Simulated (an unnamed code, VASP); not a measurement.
# Ru in VASP and in the unnamed code

File INCAR:

```
  PREC = Accurate
  ENCUT = 560
  EDIFF = 1E-7
  ISMEAR = -1
  SIGMA = 0.05
  LREAL = F
  LASPH = T
  NELM = 200
  ALGO = Normal
  ISIF = 3
  LWAVE = F
  LCHARG = F
  LMAXMIX = 4
  LDAU = T
  LDAUTYPE = 2
  LDAUL = 2
  LDAUU = 6
  LDAUJ = 0
  LDAUPRINT = 1
  GGA = PS
  IBRION = 2
  NSW = 100
  EDIFFG = -0.1
  GGA_COMPAT = F
  NELMIN = 4
```

The input KPOINTS:

```
regular mesh
0
Gamma
  9 9 5
```

File POSCAR:

```
Ru
1.0
    2.7058000000      0.0000000000      0.0000000000
   -1.3529000000      2.3432915376      0.0000000000
    0.0000000000      0.0000000000      4.2819000000
Ru
2
Direct
    0.3272430433      0.6845396667      0.2590884200
    0.6885344967      0.3497413733      0.7520475800
```

Input for the unnamed code:

```yaml
crystal:
  lattice:
    - [2.7058, 0.0, 0.0]
    - [-1.3529, 2.3432915376, 0.0]
    - [0.0, 0.0, 4.2819]
  atoms:
    - { symbol: Ru, position: [0.3272430433, 0.6845396667, 0.25908842] }
    - { symbol: Ru, position: [0.6885344967, 0.3497413733, 0.75204758] }
kpoints:
  mp_grid: { grid: [9, 9, 5] }
scf:
  occupations: { method: fermi_dirac, width: 0.05 }
  lower_state_search: full
hamiltonian:
  xc: pbesol
  pseudopotentials: { kind: paw }
  hubbard: { sites: [{ species: Ru, l: d, u_eff: 6.0 }], double_counting: fll }
output:
  forces: true
  stress: true
  efg: { contact_densities: true }
relax:
  f_tol: 0.1
  max_steps: 80
  cell: {}
  max_displacement: 0.05
```

Alike in both runs: task relaxation of cell and atoms; functional PBEsol; k mesh 9 × 9 × 5; occupations fermi-dirac, width 0.05 eV; no spin polarisation; Hubbard terms Ru d U = 6.0 eV.

|  | VASP | unnamed code |
| --- | --- | --- |
| version | VASP 6.6.1 | unnamed code |
| potentials or method | VASP PAW PBE potentials, release 64 (Ru_sv) | PAW with the unnamed code's default frozen-core files, scalar-relativistic |
| plane-wave cutoff (eV) | 560 | 420 |
| valence electrons in the cell | 32 | 32 |

|  | VASP | unnamed code | unnamed code less VASP |
| --- | --- | --- | --- |
| gap on the k mesh at the Fermi level, each at its own relaxed structure (eV) | none | none | - |
| relaxed volume (Å³/atom) | 13.25 | 13.15 | -0.105 |
| relaxed length of the cell vector where the two differ most in proportion (Å) | 4.241 | 4.229 | -0.0121 |

VASP's potentials were made for PBE, not for PBEsol. The programs project onto different local orbitals, so the same U acts differently, and such runs can settle in different states. A gap of «none» marks a metal or a gap that the smearing closes. The unnamed code's warnings: end state compared, filled band counts differ across k points, stability check not made.

Cost of the runs:

|  | VASP | unnamed code |
| --- | --- | --- |
| wall time | not given | 134 s |
| run on | 1 core | 1 thread |
| processor | AMD EPYC 9R45 (Zen 5) | Arm Neoverse V1 |
| launch command | `mpirun -np 1 vasp_std > vasp.out` | `dft run input.yaml --threads 1 --pin off --max-ram 2048MiB --backend cpu --events-out ev --progress --plain --runs-dir out` |

Each time is that of a single run on a host shared with other jobs, which can slow it. The unnamed code's time covers its whole relaxation, of 8 steps. The unnamed code was a development build. These times show the scale of the cost.
